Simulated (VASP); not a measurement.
Wanted: the native input for a VASP 6.6.1 run.

```yaml
Task: single point
Functional: PBE
Potentials_or_basis: VASP PAW PBE potentials, release 64 (Pd, Na_pv)
Cutoff: 500 eV
k_mesh: 9 × 9 × 9
Occupations: fermi-dirac, width 0.05 eV
Spin: no spin polarisation
Dipole_correction: no
Further_INCAR_settings: ALGO = Normal; EDIFF = 1e-06; NBANDS = 19
```

The structure of Na2Pd (fluorite type) lies in POSCAR:

```
Na2Pd
1.0
    0.0000000000      2.7387325216      2.7387325216
    2.7387325216      0.0000000000      2.7387325216
    2.7387325216      2.7387325216      0.0000000000
Pd Na
1 2
Direct
    0.0000000000      0.0000000000      0.0000000000
    0.2500000000      0.2500000000      0.2500000000
    0.7500000000      0.7500000000      0.7500000000
```

The input as run:

INCAR

```
PREC = Accurate
ENCUT = 500
EDIFF = 1E-6
ISMEAR = -1
SIGMA = 0.05
LREAL = False
LASPH = True
NELM = 120
ALGO = Normal
ISIF = 2
LWAVE = False
LCHARG = False
GGA = PE
NBANDS = 19
GGA_COMPAT = False
```

KPOINTS

```
regular mesh
0
Gamma
  9 9 9
```

Potentials or basis: VASP PAW PBE potentials, release 64 (Pd, Na_pv).

Command:

```sh
$ cat potpaw_PBE.64/Pd/POTCAR potpaw_PBE.64/Na_pv/POTCAR > POTCAR
$ mpirun -np 1 vasp_std > vasp.out
```

Results of the run:

The pressure is 56.6 GPa. The band gap on the k mesh is zero (bands 12 and 13 overlap by 0.85 eV).

Caveat: the cell stands under pressure.

Run time: 22 s on 1 thread of Intel Xeon 8481C (shared host), peak memory 0.17 GiB.
